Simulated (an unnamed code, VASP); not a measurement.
Zr5TiC6 in VASP and in the unnamed code

File INCAR:

```
PREC = Accurate
ENCUT = 520
EDIFF = 1E-7
ISMEAR = 0
SIGMA = 0.2
LREAL = F
LASPH = T
NELM = 60
ALGO = Normal
ISIF = 2
LWAVE = F
LCHARG = F
GGA = PE
NBANDS = 60
```

Contents of KPOINTS:

```
Automatic mesh
0
Gamma
  6 6 2
```

File POSCAR:

```
Zr5TiC6
1.0
    3.2978457335      0.0000000000      0.0000000000
    0.0000000000      3.2978457335      0.0000000000
    0.0000000000      0.0000000000     13.9363729338
Zr Ti C
5 1 6
Direct
    1.0000000000      0.0000000000      0.1696952023
    0.5000000000      0.5000000000      0.3393977840
    0.5000000000      0.5000000000      0.6606022160
    1.0000000000      0.0000000000      0.8303047977
    0.5000000000      0.5000000000      1.0000000000
    1.0000000000      0.0000000000      0.5000000000
    0.0000000000      1.0000000000      1.0000000000
    0.5000000000      0.5000000000      0.1691824724
    0.0000000000      0.0000000000      0.3412968329
    0.5000000000      0.5000000000      0.5000000000
    0.0000000000      0.0000000000      0.6587031671
    0.5000000000      0.5000000000      0.8308175276
```

Input for the unnamed code:

```yaml
crystal:
  lattice:
    - [3.2978457335, 0.0, 0.0]
    - [0.0, 3.2978457335, 0.0]
    - [0.0, 0.0, 13.9363729338]
  atoms:
    - { symbol: Zr, position: [1.0, 0.0, 0.1696952023] }
    - { symbol: Zr, position: [0.5, 0.5, 0.339397784] }
    - { symbol: Zr, position: [0.5, 0.5, 0.660602216] }
    - { symbol: Zr, position: [1.0, 0.0, 0.8303047977] }
    - { symbol: Zr, position: [0.5, 0.5, 1.0] }
    - { symbol: Ti, position: [1.0, 0.0, 0.5] }
    - { symbol: C, position: [0.0, 1.0, 1.0] }
    - { symbol: C, position: [0.5, 0.5, 0.1691824724] }
    - { symbol: C, position: [0.0, 0.0, 0.3412968329] }
    - { symbol: C, position: [0.5, 0.5, 0.5] }
    - { symbol: C, position: [0.0, 0.0, 0.6587031671] }
    - { symbol: C, position: [0.5, 0.5, 0.8308175276] }
basis:
  ecutwfc: 420
kpoints:
  mp_grid: { grid: [6, 6, 2] }
hamiltonian:
  xc: pbe
scf:
  occupations: { method: gaussian, width: 0.2 }
  lower_state_search: "off"
output:
  forces: true
  stress: true
  eigenvalues: true
```

Alike in both runs: task single point; functional PBE; k mesh 6 × 6 × 2; occupations gaussian, width 0.2 eV; no spin polarisation.

|  | VASP | unnamed code |
| --- | --- | --- |
| version | VASP 6.6.1 | unnamed code |
| potentials or method | VASP PAW PBE potentials, release 64 (Zr_sv, Ti_sv, C) | scalar-relativistic, plane waves, PAW |
| plane-wave cutoff (eV) | 520 | 420 |
| valence electrons in the cell | 96 | 96 |

|  | VASP | unnamed code | unnamed code less VASP |
| --- | --- | --- | --- |
| gap on the k mesh at the Fermi level (eV) | none | none | - |
| pressure (GPa) | 0.3 | 0.0 | -0.26 |
| traceless stress, the component that is largest in VASP (GPa) | 0.06 | 0.04 | -0.014 |
| rms of the force components (eV/Å) | 0.005 | 0.006 | +0.0006 |

Atom by atom the forces differ by 0.001 eV/Å (rms over components). A gap of «none» marks a metal or a gap that the smearing closes.

Time and hardware:

|  | VASP | unnamed code |
| --- | --- | --- |
| wall time | not given | 4.2 s |
| run on | 1 core | 1 thread |
| processor | Intel Xeon Platinum 8259CL (Skylake/Cascade Lake) | AMD EPYC 9R45 (Zen 5) |
| launch command | `mpirun -np 1 vasp_std > vasp.out` | `dft run input.yaml --threads 1 --pin off --max-ram 2560MiB --backend cpu --events-out ev --progress --plain --runs-dir out` |

Each run was timed once on a shared host, so it is rough. A run may also have computed things that aren't shown. The unnamed code was a development build.
